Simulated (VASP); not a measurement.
# ZrInTe3 (P6/mmm) in VASP: single point with PBE

Aim: the single point of ZrInTe3 with PBE.

Everything below comes from runs of VASP 6.6.1. Logs are shortened: lines on timing, memory, paths and dates and some standing lists are left out, and cuts for length are marked.

### 1 The cell of the first run

Symmetry: P6/mmm, No. 191, hexagonal system. Conventional cell: a = 6.258 Å, b = 6.258 Å, c = 5.993 Å, α = 90.00°, β = 90.00°, γ = 120.00°. Zr (site symmetry 6/mmm) has 2 In at 3.00 Å and 6 Te at 3.13 Å within 3.9 Å. Within 3.9 Å of In (site symmetry 6/mmm) lie 2 Zr at 3.00 Å. Within 4.1 Å of Te (site symmetry mmm) lie 4 Te at 3.13 Å and 2 Zr at 3.13 Å.

The cell was generated, and may not be a known phase.

### 2 Single point, PBE

The input, INCAR:

```
PREC     = Accurate       # precision mode
ENCUT    = 500            # plane-wave cutoff, eV
EDIFF    = 1E-6           # SCF threshold, eV
ISMEAR   = 0              # smearing method
SIGMA    = 0.2            # smearing width, eV
LREAL    = F              # projectors in reciprocal space
LASPH    = T              # aspherical terms in the spheres
NELM     = 120            # most SCF steps
ALGO     = Normal         # electronic algorithm
ISIF     = 2              # what is computed and relaxed
LWAVE    = F              # write WAVECAR
LCHARG   = T              # write CHGCAR
GGA      = PE             # functional
LELF     = T              # ELF
LVHAR    = T            
NBANDS   = 30             # bands
GGA_COMPAT= F
```

The input, KPOINTS:

```
Automatic mesh
0
Gamma
  3 3 4
```

The input, POSCAR:

```
ZrInTe3
1.0
    6.2580678801      0.0000000031      0.0000000000
   -3.1290339427      5.4196457612      0.0000000000
    0.0000000000      0.0000000000      5.9928219055
Zr In Te
1 1 3
Direct
    0.0000000000      0.0000000000      0.5000000000
    0.0000000000      0.0000000000      0.0000000000
    0.5000000000      0.0000000000      0.5000000000
    0.0000000000      0.5000000000      0.5000000000
    0.5000000000      0.5000000000      0.5000000000
```

Potentials or basis: VASP PAW PBE potentials, release 64 (Zr_sv, In_d, Te).

The run is started by

```
$ cat potpaw_PBE.64/Zr_sv/POTCAR potpaw_PBE.64/In_d/POTCAR potpaw_PBE.64/Te/POTCAR > POTCAR
$ mpirun -np 1 vasp_std > vasp.out
```

OUTCAR:

```text
PREC = Accurate
   ENCUT = 500
   EDIFF = 1E-6
   ISMEAR = 0
   LREAL = F
   LASPH = T
   NELM = 120
   ISIF = 2
   GGA = PE

 ion  position               nearest neighbor table
   1  0.000  0.000  0.500-   2 3.00   2 3.00   4 3.13   4 3.13   5 3.13   5 3.13   3 3.13   3 3.13

   2  0.000  0.000  0.000-   1 3.00   1 3.00
   3  0.500  0.000  0.500-   5 3.13   5 3.13   4 3.13   4 3.13   1 3.13   1 3.13
   4  0.000  0.500  0.500-   1 3.13   1 3.13   3 3.13   3 3.13   5 3.13   5 3.13
   5  0.500  0.500  0.500-   3 3.13   3 3.13   1 3.13   1 3.13   4 3.13   4 3.13

  LATTYP: Found a hexagonal cell.
 ALAT       =     6.2580678801
 C/A-ratio  =     0.9576153567

  Lattice vectors:

 A1 = (   6.2580678801,   0.0000000031,   0.0000000000)
 A2 = (  -3.1290339427,   5.4196457612,   0.0000000000)
 A3 = (   0.0000000000,   0.0000000000,   5.9928219055)

Analysis of symmetry for initial positions (statically):
=====================================================================
 Subroutine PRICEL returns:
 Original cell was already a primitive cell.

 Routine SETGRP: Setting up the symmetry group for a
 hexagonal supercell.

 Subroutine GETGRP returns: Found 24 space group operations
 (whereof 24 operations were pure point group operations)
 out of a pool of 24 trial point group operations.

The static configuration has the point symmetry D_6h.

Analysis of symmetry for dynamics (positions and initial velocities):
=====================================================================
 Subroutine PRICEL returns:
 Original cell was already a primitive cell.

 Routine SETGRP: Setting up the symmetry group for a
 hexagonal supercell.

 Subroutine GETGRP returns: Found 24 space group operations
 (whereof 24 operations were pure point group operations)
 out of a pool of 24 trial point group operations.

The dynamic configuration has the point symmetry D_6h.

 Subroutine INISYM returns: Found 24 space group operations
 (whereof 24 operations are pure point group operations),
 and found     1 'primitive' translations

----------------------------------------------------------------------------------------

                                     Primitive cell

  volume of cell :     203.2556

  direct lattice vectors                    reciprocal lattice vectors
     6.258067880  0.000000003  0.000000000     0.159793728  0.092256952  0.000000000
[... 77 lines left out ...]
   LREAL  =      F    real-space projection
   EDIFFG = 0.1E-04   stopping-criterion for IOM
   NSW    =      0    number of steps for IOM
   IBRION =     -1    ionic relax: 0-MD 1-quasi-New 2-CG
   NFREE  =      0    steps in history (QN), initial steepest desc. (CG)
   ISIF   =      2    stress and relaxation
   ISYM   =      2    0-nonsym 1-usesym 2-fastsym
   POTIM  = 0.5000    time-step for ionic-motion
   TEBEG  =    0.0;   TEEND  =   0.0 temperature during run
   PSTRESS=    0.0 pullay stress
   NELECT =      43.0000    total number of electrons
   NUPDOWN=      -1.0000    fix difference up-down
   EMIN   =  10.00;   EMAX   =-10.00  energy-range for DOS
   EFERMI =   0.00;   METHOD = LEGACY
   ISMEAR =     0;   SIGMA  =   0.20  broadening in eV -4-tet -1-fermi 0-gaus
   EFERMI_NEDOS =   21; number of points for ismear=-14 and -15
   IALGO  =     38    algorithm
   IMIX   =      4    mixing-type and parameters
     AMIX     =   0.40;   BMIX     =  1.00
     AMIX_MAG =   1.60;   BMIX_MAG =  1.00
  volume/ion in A,a.u.               =      40.65       274.33
  Fermi-wavevector in a.u.,A,eV,Ry     =   0.975476  1.843383 12.946683  0.951554
  Thomas-Fermi vector in A             =   2.106019
   LORBIT       =      0    0 simple, 1 ext, 2 COOP (PROOUT), +10 PAW based schemes
   GGA     = PE    functional components
   LHFCALC =     F    Hartree Fock is set to
   AEXX    =    0.0000 exact exchange contribution
   IVDW    =     0    specifies the selected vdW correction
   LEPSILON=     F    determine dielectric tensor
   LRPA    =     F    only Hartree local field effects (RPA)
 non-spin polarized calculation
 Gauss-broadening in eV      SIGMA  =   0.20
  energy-cutoff  :      500.00
  volume of cell :      203.26
 maximum number of plane-waves:      5182
 NGX is ok and might be reduce to    48

 number of electron      43.0000003 magnetization

 Free energy of the ion-electron system (eV)
  ---------------------------------------------------
  ext. energy  EPLUGINS =         0.00000000
  ---------------------------------------------------
  free energy    TOTEN  =       -19.97770918 eV

  energy without entropy =      -19.89653822  energy(sigma->0) =      -19.93712370

 E-fermi :   4.1701     XC(G=0):  -7.9046

 val. band max:        4.1017523727   @ k =   0.3333   0.0000   0.5000
 cond. band min:       4.2078378788   @ k =   0.0000   0.0000   0.0000
 fundamental gap:      0.1060855061
 Fermi energy:         4.1701338262

 k-point     1 :       0.0000    0.0000    0.0000
  band No.  band energies     occupation
      1     -45.9321      2.00000
      2     -24.0049      2.00000
      3     -24.0049      2.00000
      4     -23.7831      2.00000
      5     -10.6008      2.00000
      6     -10.6008      2.00000
[... 286 lines left out ...]
     29       7.0506      0.00000
     30       8.8022      0.00000

------------------------ aborting loop because EDIFF is reached ----------------------------------------

  FORCE on cell =-STRESS in cart. coord.  units (eV):
  Direction    XX          YY          ZZ          XY          YZ          ZX
  --------------------------------------------------------------------------------------
  -------------------------------------------------------------------------------------
  Total        0.1073783      0.1073783      0.1280042      0.0000000      0.0000000      0.0000000
  in kB        0.8464173      0.8464173      1.0090027      0.0000000      0.0000000      0.0000000
  external PRESSURE =       0.9006124 kB  Pullay stress =       0.0000000 kB

 VOLUME and BASIS-vectors are now :
 -----------------------------------------------------------------------------
  energy-cutoff  :      500.00
  volume of cell :      203.26
      direct lattice vectors                 reciprocal lattice vectors
     6.258067880  0.000000003  0.000000000     0.159793728  0.092256952  0.000000000
    -3.129033943  5.419645761  0.000000000    -0.000000000  0.184513904  0.000000000
     0.000000000  0.000000000  5.992821905     0.000000000  0.000000000  0.166866297

 POSITION                                       TOTAL-FORCE (eV/Angst)
 -----------------------------------------------------------------------------------
      0.00000      0.00000      2.99641        -0.000000      0.000000      0.000000
      0.00000      0.00000      0.00000         0.000000      0.000000      0.000000
      3.12903      0.00000      2.99641         0.000000      0.000000      0.000000
     -1.56452      2.70982      2.99641         0.000000      0.000000      0.000000
      1.56452      2.70982      2.99641        -0.000000      0.000000      0.000000
 -----------------------------------------------------------------------------------
    total drift:                                0.000000      0.000000     -0.000000

  FREE ENERGIE OF THE ION-ELECTRON SYSTEM (eV)
  ---------------------------------------------------
  free  energy   TOTEN  =       -19.9777091847 eV

  energy  without entropy=      -19.8965382213  energy(sigma->0) =      -19.93712370
```

OSZICAR:

```text
N       E                     dE             d eps       ncg     rms          rms(c)
DAV:   1     0.353891187709E+03    0.35389E+03   -0.17604E+04   540   0.123E+03
DAV:   2     0.185443893768E+02   -0.33535E+03   -0.32475E+03   574   0.317E+02
DAV:   3    -0.179631319964E+02   -0.36508E+02   -0.35169E+02   832   0.108E+02
DAV:   4    -0.207528879222E+02   -0.27898E+01   -0.27536E+01   896   0.226E+01
DAV:   5    -0.209317217333E+02   -0.17883E+00   -0.17738E+00   852   0.391E+00    0.144E+01
DAV:   6    -0.202244546579E+02    0.70727E+00   -0.54522E+00   678   0.786E+00    0.704E+00
DAV:   7    -0.200506276497E+02    0.17383E+00   -0.22751E+00   700   0.473E+00    0.470E+00
DAV:   8    -0.199721434508E+02    0.78484E-01   -0.27617E-01   600   0.267E+00    0.106E+00
DAV:   9    -0.199763780091E+02   -0.42346E-02   -0.34431E-02   810   0.767E-01    0.534E-01
DAV:  10    -0.199778924522E+02   -0.15144E-02   -0.14312E-02   588   0.640E-01    0.203E-01
DAV:  11    -0.199773529149E+02    0.53954E-03   -0.25643E-03   616   0.270E-01    0.711E-02
DAV:  12    -0.199776288631E+02   -0.27595E-03   -0.32989E-04   692   0.863E-02    0.309E-02
DAV:  13    -0.199776919408E+02   -0.63078E-04   -0.56283E-05   672   0.360E-02    0.155E-02
DAV:  14    -0.199777078859E+02   -0.15945E-04   -0.22888E-05   628   0.259E-02    0.623E-03
DAV:  15    -0.199777090746E+02   -0.11887E-05   -0.15348E-06   580   0.821E-03    0.247E-03
DAV:  16    -0.199777091847E+02   -0.11011E-06   -0.45182E-07   398   0.394E-03
   1 F= -.19977709E+02 E0= -.19937124E+02  d E =-.811710E-01
```

Run time: 87 s. Hardware: 1 thread of Intel Xeon 8481C, shared host; peak memory 0.34 GiB.

Results:

* Free energy: -19.9777 eV
* Pressure: 0.1 GPa
* Band gap on the k mesh: zero (an odd number of electrons rules out a gap without spin polarisation)

Levels at points of the mesh, in eV from the Fermi level:
```
           k point  band 18  band 19  band 20  band 21  band 22  band 23  band 24  band 25  band 26  band 27
(0.00, 0.00, 0.00)    -0.82    -0.82     0.04     0.04     0.56     0.64     0.64     1.18     1.46     1.86
(0.00, 0.00, 0.50)    -1.70    -0.99    -0.99    -0.71    -0.71     0.55     0.64     0.64     1.19     2.92
```

Caveat: the k points lie up to 0.39 Å⁻¹ apart, too coarse for converged energies and pressures of a metal; spin-orbit coupling is left out, which moves the levels of the heavy elements; an odd number of electrons without spin polarisation forces a metal; a magnetic or distorted state may lie lower.

The gap in the log of VASP goes by the Fermi energy; the results here count the filled bands.